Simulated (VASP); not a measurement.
Input of a VASP 6.6.1 run:

Contents of POSCAR:

```
Al9Ga7P16
1.0
   10.9145160000      0.0000000000      0.0000000000
    0.0000000000     10.9145160000      0.0000000000
    0.0000000000      0.0000000000     10.9145160000
Al Ga P
18 14 32
Direct
    0.9997970000      0.9993850000      0.9995120000
    0.9993780000      0.9995490000      0.4994400000
    0.0000910000      0.4997910000      0.9993810000
    0.9997950000      0.4996180000      0.4996690000
    0.4999210000      0.9999320000      0.4995670000
    0.4991460000      0.4997200000      0.9993960000
    0.4997010000      0.4994550000      0.4997030000
    0.2496720000      0.7494930000      0.5001760000
    0.7502420000      0.2491790000      0.9994700000
    0.7497120000      0.7499030000      0.9997260000
    0.2495420000      0.9997160000      0.2492080000
    0.2498740000      0.9995240000      0.7497370000
    0.7496280000      0.9998900000      0.7491050000
    0.7498140000      0.4997010000      0.2500070000
    0.7495330000      0.4997360000      0.7493270000
    0.0002970000      0.2493460000      0.2494710000
    0.4995630000      0.2491940000      0.2499250000
    0.4998790000      0.7495690000      0.2494930000
    0.4998010000      0.0000510000      0.9994300000
    0.2506260000      0.2501770000      0.9994590000
    0.2501210000      0.2505300000      0.5004920000
    0.2501070000      0.7498460000      0.9999140000
    0.7504040000      0.2497820000      0.5003100000
    0.7503760000      0.7500540000      0.5000710000
    0.2492720000      0.5000110000      0.2498540000
    0.2499410000      0.4998210000      0.7497620000
    0.7496460000      0.9996240000      0.2501780000
    0.0009810000      0.2499240000      0.7496790000
    0.9998980000      0.7496960000      0.2496740000
    0.0004380000      0.7494100000      0.7499930000
    0.4998740000      0.2495270000      0.7500750000
    0.5000530000      0.7497130000      0.7502290000
    0.1252450000      0.1249340000      0.1236900000
    0.1249890000      0.1248790000      0.6242680000
    0.1248580000      0.6248470000      0.1246110000
    0.1247170000      0.6242760000      0.6251760000
    0.6249730000      0.1241050000      0.1247830000
    0.6246620000      0.1252900000      0.6243510000
    0.6248180000      0.6245030000      0.1245930000
    0.6246210000      0.6251390000      0.6244130000
    0.3743640000      0.3751810000      0.1251280000
    0.3749570000      0.3747000000      0.6256180000
    0.3752410000      0.8751450000      0.1243070000
    0.3755520000      0.8746000000      0.6250810000
    0.8751530000      0.3749700000      0.1249560000
    0.8753010000      0.3744350000      0.6250720000
    0.8746800000      0.8748940000      0.1252250000
    0.8753990000      0.8743060000      0.6251530000
    0.3741240000      0.1248210000      0.3751370000
    0.3749540000      0.1247150000      0.8747610000
    0.3745700000      0.6245360000      0.3747640000
    0.3743860000      0.6250310000      0.8744520000
    0.8744070000      0.1248550000      0.3748170000
    0.8754740000      0.1246920000      0.8739840000
    0.8747760000      0.6250770000      0.3747800000
    0.8749480000      0.6249590000      0.8743880000
    0.1251630000      0.3746710000      0.3748000000
    0.1256740000      0.3747070000      0.8745070000
    0.1248050000      0.8746300000      0.3746040000
    0.1250450000      0.8742040000      0.8749830000
    0.6252080000      0.3742920000      0.3751910000
    0.6246970000      0.3746220000      0.8749940000
    0.6251800000      0.8745850000      0.3749040000
    0.6245960000      0.8752460000      0.8748330000
```

INCAR.step1

```
ALGO = Normal
EDIFF = 1E-5
ENCUT = 520
GGA = PE
ISIF = 2
ISMEAR = -1
LASPH = True
LREAL = Auto
LUSENCCL = False
LWAVE = True
NBANDS = 236
NELM = 60
PREC = Accurate
SIGMA = 0.05
```

Contents of INCAR.step2:

```
ALGO = Normal
EDIFF = 1E-7
ENCUT = 520
GGA = PE
HFSCREEN = 0.2079
ISIF = 2
ISMEAR = -1
ISTART = 1
LASPH = True
LCHARG = True
LELF = True
LHFCALC = True
LREAL = Auto
LUSENCCL = False
LVHAR = True
LWAVE = False
NBANDS = 236
NELM = 60
PREC = Accurate
PRECFOCK = Fast
SIGMA = 0.05
```

KPOINTS

```
k-points
0
Gamma
  1 1 1
```

Potentials or basis: VASP PAW PBE potentials, release 64 (Al, Ga_d, P).

The run is started by

```console
$ cat potpaw_PBE.64/Al/POTCAR potpaw_PBE.64/Ga_d/POTCAR potpaw_PBE.64/P/POTCAR > POTCAR
$ cp INCAR.step1 INCAR
$ mpirun -np 1 vasp_gam > vasp.out
$ cp INCAR.step2 INCAR
$ mpirun -np 1 vasp_gam > vasp.out
```

(1) What does it give for the pressure?

(2) What does it give for the band gap on the k mesh?

(3) Estimate the largest force.

## Answers

(1) 0.9 GPa.

(2) 2.28 eV.

(3) 0.096 eV/Å.

Caveat: the k points lie up to 0.58 Å⁻¹ apart; the PAW data sets were made with another functional, which shifts forces and pressure a little.

Cost: the HSE06 single point behind this (64 atoms in its input) took 5.8 min (wall time) on one NVIDIA H100 GPU, with one MPI rank of Intel Xeon 8481C. The host was shared, so the time is rough.
